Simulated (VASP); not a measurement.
Set up this calculation in VASP 6.6.1, as the native input.

- Task: relaxation of the atoms
- Functional: PBEsol
- Potentials or basis: VASP PAW PBE potentials, release 64 (Mg, S)
- Cutoff: 520 eV
- k mesh: 6 × 6 × 6
- Occupations: gaussian, width 0.02 eV
- Spin: no spin polarisation
- Dipole correction: no
- Further INCAR settings: ALGO = Normal; EDIFF = 1e-07; IBRION = 2; EDIFFG = -0.002; NSW = 60

The structure of MgS lies in POSCAR:

```
MgS
1.0
    0.0000000000      2.7974445212      2.8426557458
    2.7974445212      0.0000000000      2.8426557458
    2.7974445212      2.7974445212      0.0000000000
Mg S
1 1
Direct
    0.0000000000      0.0000000000      0.0000000000
    0.2500000000      0.2500000000      0.2500000000
```

This cell differs from its parent crystal: strained cell.

One way to write it, as run:

INCAR

```
SYSTEM = MgS
  PREC = Accurate
  ENCUT = 520
  EDIFF = 1E-7
  ISMEAR = 0
  SIGMA = 0.02
  LREAL = .False.
  LASPH = .True.
  NELM = 120
  ALGO = Normal
  ISIF = 2
  LWAVE = .False.
  LCHARG = .False.
  GGA = PS
  IBRION = 2
  NSW = 60
  EDIFFG = -0.002
  GGA_COMPAT = .False.
  NELMIN = 4
```

KPOINTS

```
regular mesh
0
Gamma
  6 6 6
  0 0 0
```

Potentials or basis: VASP PAW PBE potentials, release 64 (Mg, S).

The run is started by

```bash
$ cat potpaw_PBE.64/Mg/POTCAR potpaw_PBE.64/S/POTCAR > POTCAR
$ mpirun -np 1 vasp_std > vasp.out
```

It gave:

| Quantity | Value |
| --- | --- |
| Pressure after relaxing | 0.8 GPa |
| Band gap on the k mesh | 3.38 eV |

Caveat: the cell differs from its parent crystal (strained cell); the PAW data sets were made with another functional, which shifts forces and pressure a little.

Wall time 12 s on 1 thread of Intel Xeon 8481C, with other jobs on the host, peak memory 0.17 GiB.
